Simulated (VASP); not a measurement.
# SnO in VASP: single point with PBE+D3(BJ)

Aim: the single point of SnO with PBE+D3(BJ).

Program: VASP 6.6.1. These are calculated values, not measurements. Logs are shortened: lines on timing, memory, paths and dates and some standing lists are left out, and cuts for length are marked.

### 1 The cell of the first run

The cell holds a slab with vacuum, 8 atoms: a = 3.820 Å, b = 3.820 Å, c = 22.226 Å, α = 90.00°, β = 90.00°, γ = 90.00°.

### 2 Single point, PBE+D3(BJ) (layers slid over each other, then relaxed in part)

Input file INCAR:

```
SYSTEM = SnO
ALGO = Normal ; DIPOL = 0.5 0.5 0.404
EDIFF = 1E-6 ; ENCUT = 520
GGA = PE ; GGA_COMPAT = .False.
IDIPOL = 3 ; ISIF = 2
ISMEAR = 0 ; IVDW = 12
LASPH = .True. ; LCHARG = .False.
LDIPOL = .True. ; LREAL = .False.
LWAVE = .False. ; NBANDS = 50
NELM = 120 ; NELMDL = -8
PREC = Accurate ; SIGMA = 0.05
```

Input file KPOINTS:

```
k-points
0
Gamma
  7 7 1
  0 0 0
```

Input file POSCAR:

```
SnO
1.0
    3.8201526697      0.0002954396      0.0000000000
   -0.0003145245      3.8201526682      0.0000000000
    0.0000000000      0.0000000000     22.2260755522
Sn O
4 4
Direct
    0.9999453086      0.9999453086      0.2024648926
    0.4999453086      0.4999453086      0.3087131355
    0.6666119753      0.6666119753      0.4984533069
    1.1666119753      1.1666119753      0.6046989667
    0.9999461247      0.4999461247      0.2555946436
    0.4999461247      0.9999461247      0.2555946436
    0.6666111591      1.1666111591      0.5515742958
    1.1666111591      0.6666111591      0.5515742958
```

Potentials or basis: VASP PAW PBE potentials, release 64 (Sn_d, O).

Run with:

```console
$ cat potpaw_PBE.64/Sn_d/POTCAR potpaw_PBE.64/O/POTCAR > POTCAR
$ mpirun -np 1 vasp_std > vasp.out
```

OUTCAR:

```text
SYSTEM = SnO
   EDIFF = 1E-6
   ENCUT = 520
   GGA = PE
   ISIF = 2
   ISMEAR = 0
   IVDW = 12
   LASPH = .True.
   LREAL = .False.
   NELM = 120
   NELMDL = -8
   PREC = Accurate
 IVDW          = 12

 ion  position               nearest neighbor table
   1  1.000  1.000  0.202-   6 2.25   5 2.25   6 2.25   5 2.25   2 3.59   2 3.59   2 3.59   2 3.59

   2  0.500  0.500  0.309-   5 2.25   6 2.25   5 2.25   6 2.25   1 3.59   1 3.59   1 3.59   1 3.59

   3  0.667  0.667  0.498-   8 2.25   7 2.25   8 2.25   7 2.25   4 3.59   4 3.59   4 3.59   4 3.59

   4  0.167  0.167  0.605-   7 2.25   8 2.25   7 2.25   8 2.25   3 3.59   3 3.59   3 3.59   3 3.59

   5  1.000  0.500  0.256-   2 2.25   2 2.25   1 2.25   1 2.25
   6  0.500  1.000  0.256-   2 2.25   2 2.25   1 2.25   1 2.25
   7  0.667  0.167  0.552-   3 2.25   3 2.25   4 2.25   4 2.25
   8  0.167  0.667  0.552-   3 2.25   3 2.25   4 2.25   4 2.25

  LATTYP: Found a simple tetragonal cell.
 ALAT       =     3.8201526811
 C/A-ratio  =     5.8181118420

  Lattice vectors:

 A1 = (   3.8201526697,   0.0002954396,   0.0000000000)
 A2 = (  -0.0003145245,   3.8201526682,   0.0000000000)
 A3 = (   0.0000000000,   0.0000000000,  22.2260755522)

Analysis of symmetry for initial positions (statically):
=====================================================================
 Subroutine PRICEL returns:
 Original cell was already a primitive cell.

 Routine SETGRP: Setting up the symmetry group for a
 simple tetragonal supercell.

 Subroutine GETGRP returns: Found  4 space group operations
 (whereof  2 operations were pure point group operations)
 out of a pool of 16 trial point group operations.

The static configuration has the point symmetry C_1h.
 The point group associated with its full space group is C_2h.

Analysis of symmetry for dynamics (positions and initial velocities):
=====================================================================
 Subroutine PRICEL returns:
 Original cell was already a primitive cell.

 Routine SETGRP: Setting up the symmetry group for a
 simple tetragonal supercell.

 Subroutine GETGRP returns: Found  4 space group operations
 (whereof  2 operations were pure point group operations)
 out of a pool of 16 trial point group operations.

The dynamic configuration has the point symmetry C_1h.
 The point group associated with its full space group is C_2h.

 Subroutine INISYM returns: Found  4 space group operations
 (whereof  2 operations are pure point group operations),
 and found     1 'primitive' translations

----------------------------------------------------------------------------------------

                                     Primitive cell

  volume of cell :     324.3577

  direct lattice vectors                    reciprocal lattice vectors
     3.820152670  0.000295440  0.000000000     0.261769641  0.000021552  0.000000000
    -0.000314525  3.820152668  0.000000000    -0.000020245  0.261769641  0.000000000
     0.000000000  0.000000000 22.226075552     0.000000000  0.000000000  0.044992198

  length of vectors
     3.820152681  3.820152681 22.226075552     0.261769642  0.261769642  0.044992198

  position of ions in fractional coordinates (direct lattice)
     0.999945309  0.999945309  0.202464893
     0.499945309  0.499945309  0.308713135
     0.666611975  0.666611975  0.498453307
     0.166611975  0.166611975  0.604698967
     0.999946125  0.499946125  0.255594644
     0.499946125  0.999946125  0.255594644
     0.666611159  0.166611159  0.551574296
     0.166611159  0.666611159  0.551574296

  ion indices of the primitive-cell ions
   primitive index   ion index
                 1           1
                 2           2
                 3           3
                 4           4
                 5           5
                 6           6
                 7           7
                 8           8

----------------------------------------------------------------------------------------

 KPOINTS: k-points

Automatic generation of k-mesh.
 Grid dimensions read from file:
 generate k-points for:    7    7    1

 Generating k-lattice:

  Cartesian coordinates                     Fractional coordinates (reciprocal lattice)
     0.037395663  0.000003079  0.000000000     0.142857143  0.000000000  0.000000000
    -0.000002892  0.037395663  0.000000000     0.000000000  0.142857143  0.000000000
     0.000000000  0.000000000  0.044992198     0.000000000  0.000000000  1.000000000

  Length of vectors
     0.037395663  0.037395663  0.044992198

  Shift w.r.t. Gamma in fractional coordinates (k-lattice)
     0.000000000  0.000000000  0.000000000

 Subroutine IBZKPT returns following result:
 ===========================================

 Found     16 irreducible k-points:

 Following reciprocal coordinates:
            Coordinates               Weight
  0.000000  0.000000  0.000000      1.000000
  0.142857 -0.000000  0.000000      4.000000
  0.285714  0.000000  0.000000      4.000000
  0.428571 -0.000000  0.000000      4.000000
  0.142857  0.142857  0.000000      2.000000
 -0.142857  0.142857  0.000000      2.000000
[... 8 lines left out ...]
  0.428571  0.428571  0.000000      2.000000
 -0.428571  0.428571  0.000000      2.000000
   k-points           NKPTS =     16   k-points in BZ     NKDIM =     16   number of bands    NBANDS=     50
   number of dos      NEDOS =    301   number of ions     NIONS =      8
   total plane-waves  NPLWV = 131712
   dimension x,y,z NGX =    28 NGY =   28 NGZ =  168
   dimension x,y,z NGXF=    56 NGYF=   56 NGZF=  336
   ions per type =               4   4
   NGX,Y,Z   is equivalent  to a cutoff of  12.19, 12.19, 12.57 a.u.
   NGXF,Y,Z  is equivalent  to a cutoff of  24.37, 24.37, 25.13 a.u.
 SYSTEM =  SnO
   PREC   = accura    normal or accurate (medium, high low for compatibility)
   ISTART =      0    job   : 0-new  1-cont  2-samecut
   ICHARG =      2    charge: 1-file 2-atom 10-const
   ISPIN  =      1    spin polarized calculation?
   LNONCOLLINEAR =      F non collinear calculations
   LSORBIT =      F    spin-orbit coupling
   LASPH  =      T    aspherical Exc in radial PAW
   ENCUT  =  520.0 eV  38.22 Ry    6.18 a.u.   7.10  7.10 41.33*2*pi/ulx,y,z
   NELM   =    120;   NELMIN=  2; NELMDL= -8     # of ELM steps
   EDIFF  = 0.1E-05   stopping-criterion for ELM
   LREAL  =      F    real-space projection
   EDIFFG = 0.1E-04   stopping-criterion for IOM
   NSW    =      0    number of steps for IOM
   IBRION =     -1    ionic relax: 0-MD 1-quasi-New 2-CG
   NFREE  =      0    steps in history (QN), initial steepest desc. (CG)
   ISIF   =      2    stress and relaxation
   ISYM   =      2    0-nonsym 1-usesym 2-fastsym
   POTIM  = 0.5000    time-step for ionic-motion
   TEBEG  =    0.0;   TEEND  =   0.0 temperature during run
   PSTRESS=    0.0 pullay stress
   NELECT =      80.0000    total number of electrons
   NUPDOWN=      -1.0000    fix difference up-down
   EMIN   =  10.00;   EMAX   =-10.00  energy-range for DOS
   EFERMI =   0.00;   METHOD = LEGACY
   ISMEAR =     0;   SIGMA  =   0.05  broadening in eV -4-tet -1-fermi 0-gaus
   EFERMI_NEDOS =   21; number of points for ismear=-14 and -15
   IALGO  =     38    algorithm
   IMIX   =      4    mixing-type and parameters
     AMIX     =   0.40;   BMIX     =  1.00
     AMIX_MAG =   1.60;   BMIX_MAG =  1.00
  volume/ion in A,a.u.               =      40.54       273.61
  Fermi-wavevector in a.u.,A,eV,Ry     =   1.026668  1.940121 14.341186  1.054047
  Thomas-Fermi vector in A             =   2.160573
   LORBIT       =      0    0 simple, 1 ext, 2 COOP (PROOUT), +10 PAW based schemes
   GGA     = PE    functional components
   LHFCALC =     F    Hartree Fock is set to
   AEXX    =    0.0000 exact exchange contribution
   IVDW    =    12    specifies the selected vdW correction
   LEPSILON=     F    determine dielectric tensor
   LRPA    =     F    only Hartree local field effects (RPA)
 non-spin polarized calculation
 Gauss-broadening in eV      SIGMA  =   0.05
  energy-cutoff  :      520.00
  volume of cell :      324.36
 maximum number of plane-waves:      8769
   NGX = 15   NGY = 15   NGZ = 83

 dipolmoment           0.000000      0.000000      0.000580 electrons x Angstroem

 number of electron      79.9999992 magnetization

 dipolmoment           0.000000      0.000000     -0.001583 electrons x Angstroem

 Free energy of the ion-electron system (eV)
  ---------------------------------------------------
  ext. energy  EPLUGINS =         0.00000000
  ---------------------------------------------------
  free energy    TOTEN  =       -45.14401524 eV

  energy without entropy =      -45.14401524  energy(sigma->0) =      -45.14401524

 E-fermi :   0.0589     XC(G=0):  -5.3177

 val. band max:       -0.1902219638   @ k =  -0.1429   0.1429   0.0000
 cond. band min:       2.3254712137   @ k =   0.4286  -0.0000   0.0000
 fundamental gap:      2.5156931774
 Fermi energy:         0.0588791391

 k-point     1 :       0.0000    0.0000    0.0000
  band No.  band energies     occupation
      1     -21.0540      2.00000
      2     -21.0428      2.00000
      3     -20.6917      2.00000
      4     -20.6808      2.00000
      5     -20.6547      2.00000
      6     -20.6547      2.00000
[... 42 lines left out ...]
     49       5.1914      0.00000
     50       5.2007      0.00000

 k-point     2 :       0.1429   -0.0000    0.0000
  band No.  band energies     occupation
      1     -21.0450      2.00000
      2     -21.0339      2.00000
      3     -20.6927      2.00000
      4     -20.6816      2.00000
      5     -20.6565      2.00000
      6     -20.6540      2.00000
[... 42 lines left out ...]
     49       5.3660      0.00000
     50       5.4897      0.00000

 k-point     3 :       0.2857    0.0000    0.0000
  band No.  band energies     occupation
      1     -21.0201      2.00000
      2     -21.0089      2.00000
      3     -20.7900      2.00000
      4     -20.7789      2.00000
      5     -20.6609      2.00000
      6     -20.6527      2.00000
[... 42 lines left out ...]
     49       5.6178      0.00000
     50       5.7679      0.00000

 k-point     4 :       0.4286   -0.0000    0.0000
  band No.  band energies     occupation
      1     -20.9762      2.00000
      2     -20.9651      2.00000
      3     -20.9012      2.00000
      4     -20.8901      2.00000
      5     -20.6645      2.00000
      6     -20.6601      2.00000
[... 575 lines left out ...]
 k-point    15 :       0.4286    0.4286    0.0000
  band No.  band energies     occupation
      1     -20.9949      2.00000
      2     -20.9838      2.00000
      3     -20.9809      2.00000
      4     -20.9697      2.00000
      5     -20.6623      2.00000
      6     -20.6537      2.00000
[... 42 lines left out ...]
     49       5.9396      0.00000
     50       6.2506      0.00000

 k-point    16 :      -0.4286    0.4286    0.0000
  band No.  band energies     occupation
      1     -20.9948      2.00000
      2     -20.9837      2.00000
      3     -20.9809      2.00000
      4     -20.9698      2.00000
      5     -20.6623      2.00000
      6     -20.6537      2.00000
[... 42 lines left out ...]
     49       5.9410      0.00000
     50       6.2909      0.00000

------------------------ aborting loop because EDIFF is reached ----------------------------------------

 vacuum level on the upper side and lower side of the slab       (xc-potential included)        -0.176        -0.153

 Edisp (eV)   -1.23600

 E8    (eV) :    -0.5463

  FORCE on cell =-STRESS in cart. coord.  units (eV):
  Direction    XX          YY          ZZ          XY          YZ          ZX
  --------------------------------------------------------------------------------------
  -------------------------------------------------------------------------------------
  Total       0.26629     0.26629     0.28869     0.02038     0.19565     0.19562
  in kB       1.31534     1.31537     1.42599     0.10068     0.96643     0.96627
  external pressure =        1.35 kB  Pullay stress =        0.00 kB

 VOLUME and BASIS-vectors are now :
 -----------------------------------------------------------------------------
  energy-cutoff  :      520.00
  volume of cell :      324.36
      direct lattice vectors                 reciprocal lattice vectors
     3.820152670  0.000295440  0.000000000     0.261769641  0.000021552  0.000000000
    -0.000314525  3.820152668  0.000000000    -0.000020245  0.261769641  0.000000000
     0.000000000  0.000000000 22.226075552     0.000000000  0.000000000  0.044992198

 POSITION                                       TOTAL-FORCE (eV/Angst)
 -----------------------------------------------------------------------------------
      3.81963      3.82024      4.50000        -0.003748     -0.003749     -0.096761
      1.90971      1.91002      6.86148        -0.020381     -0.020384      0.096602
      2.54635      2.54676     11.07866         0.020381      0.020384     -0.096602
      0.63643      0.63653     13.44008         0.003748      0.003749      0.096761
      3.81979      1.91017      5.68087        -0.019176      0.007187      0.000683
      1.90956      3.82009      5.68087         0.007190     -0.019175      0.000683
      2.54650      0.63668     12.25933        -0.007190      0.019175     -0.000683
      0.63627      2.54661     12.25933         0.019176     -0.007187     -0.000683
 -----------------------------------------------------------------------------------
    total drift:                                0.000117      0.000117     -0.490912

  FREE ENERGIE OF THE ION-ELECTRON SYSTEM (eV)
  ---------------------------------------------------
  free  energy   TOTEN  =       -46.3800179193 eV

  energy  without entropy=      -46.3800179193  energy(sigma->0) =      -46.38001792

 vacuum level on the upper side and lower side of the slab         4.780         4.805
```

It took 4.5 min on 1 thread of Oxide Virtual Turin-like, shared host; peak memory 0.41 GiB.

What came out:

```
Free energy                : -46.3800 eV
Largest force              : 0.101 eV/Å
Band gap on the k mesh     : 2.52 eV (least direct gap 2.56 eV)
Dispersion energy per atom : -0.154 eV
```

Forces in eV/Å, atoms in the order of the input:
```
Sn  -0.004 -0.004 -0.097
Sn  -0.020 -0.020  0.097
Sn   0.020  0.020 -0.097
Sn   0.004  0.004  0.097
O   -0.019  0.007  0.001
O    0.007 -0.019  0.001
O   -0.007  0.019 -0.001
O    0.019 -0.007 -0.001
```

Caveat: the cell differs from its parent crystal (layers slid over each other, then relaxed in part); spin-orbit coupling is left out, which moves the levels of the heavy elements.
